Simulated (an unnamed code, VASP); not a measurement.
# Mg3NiSe4 in VASP and in the unnamed code

```xyz
8
Lattice="4.2976 0.0000 0.0000 0.0000 4.2976 0.0000 0.0000 0.0000 10.6777" Properties=species:S:1:pos:R:3 pbc="T T T"
Mg    2.1488    2.1488    2.3891
Mg    0.0000    0.0000    5.3388
Mg    2.1488    2.1488    8.2885
Ni    0.0000    0.0000    0.0000
Se    2.1488    0.0000    3.8671
Se    0.0000    2.1488    6.8106
Se    2.1488    0.0000    9.7559
Se    0.0000    2.1488    0.9217
```

Alike in both runs: task single point; functional PBEsol; k mesh 10 × 10 × 4; occupations gaussian, width 0.1 eV; no spin polarisation.

```csv
,VASP,unnamed code
version,VASP 6.6.1,unnamed code
potentials or method,"VASP PAW PBE potentials, release 64 (Mg, Ni, Se)","scalar-relativistic, plane waves, PAW"
plane-wave cutoff (eV),520,420
valence electrons in the cell,40,112
```

```csv
,VASP,unnamed code,unnamed code less VASP
gap on the k mesh at the Fermi level (eV),none,none,-
pressure (GPa),-1.9,-2.0,-0.04
"traceless stress, the component that is largest in VASP (GPa)",0.28,0.31,+0.029
rms of the force components (eV/Å),0.052,0.056,+0.0045
```

VASP's potentials were made for PBE, not for PBEsol. Atom by atom the forces differ by 0.005 eV/Å (rms over components). A gap of «none» marks a metal or a gap that the smearing closes. With one functional, cell and mesh, what is left measures potentials, basis and numerics. VASP's potentials hold 40 valence electrons a cell and the unnamed code's 112, so a difference there can come from the potentials and not from the codes.

Cost of the runs:

- unnamed code: 10 min of wall time on 1 thread of an Intel Xeon at 2.5 GHz (Skylake/Cascade Lake), started by `dft run input.yaml --threads 1 --pin off --max-ram 2560MiB --backend cpu --events-out ev --progress --plain --runs-dir out`.

Each time is that of a single run on a host shared with other jobs, which can slow it. A run may also have computed things that aren't shown. The unnamed code was a development build. These times show the scale of the cost.
